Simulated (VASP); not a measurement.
SbPt, 4 atoms in the cell. The structure is hexagonal, space group P6_3/mmc (No. 194). Conventional cell: a = 4.085 Å, b = 4.085 Å, c = 5.469 Å, α = 90.00°, β = 90.00°, γ = 120.00°. Within 3.7 Å of Sb (site symmetry -6m2) lie 6 Pt at 2.73 Å and 6 Sb at 3.61 Å. Pt (site symmetry -3m) has 6 Sb at 2.73 Å and 2 Pt at 2.73 Å within 3.6 Å. 

```yaml
Program: VASP 6.6.1
Task: single point
Functional: LDA
Potentials_or_basis: VASP PAW LDA potentials, release 64 (Sb, Pt)
Cutoff: 520 eV
k_mesh: 6 × 6 × 4
Occupations: gaussian, width 0.05 eV
Spin: no spin polarisation
Dipole_correction: no
Further_INCAR_settings: ALGO = Normal; EDIFF = 1e-06; NBANDS = 23
```

Potentials or basis: VASP PAW LDA potentials, release 64 (Sb, Pt).

Run with:

```bash
$ cat potpaw_LDA.64/Sb/POTCAR potpaw_LDA.64/Pt/POTCAR > POTCAR
$ mpirun -np 1 vasp_std > vasp.out
```

Hardware: 1 thread of Oxide Virtual Turin-like Processor, with other jobs on the host.

Problem. How long does it take, and how much memory?

Solution. It took 49 s on 1 thread of Oxide Virtual Turin-like Processor, with other jobs on the host, peak memory 0.14 GiB. Counts: scf iterations 12, k points 21.
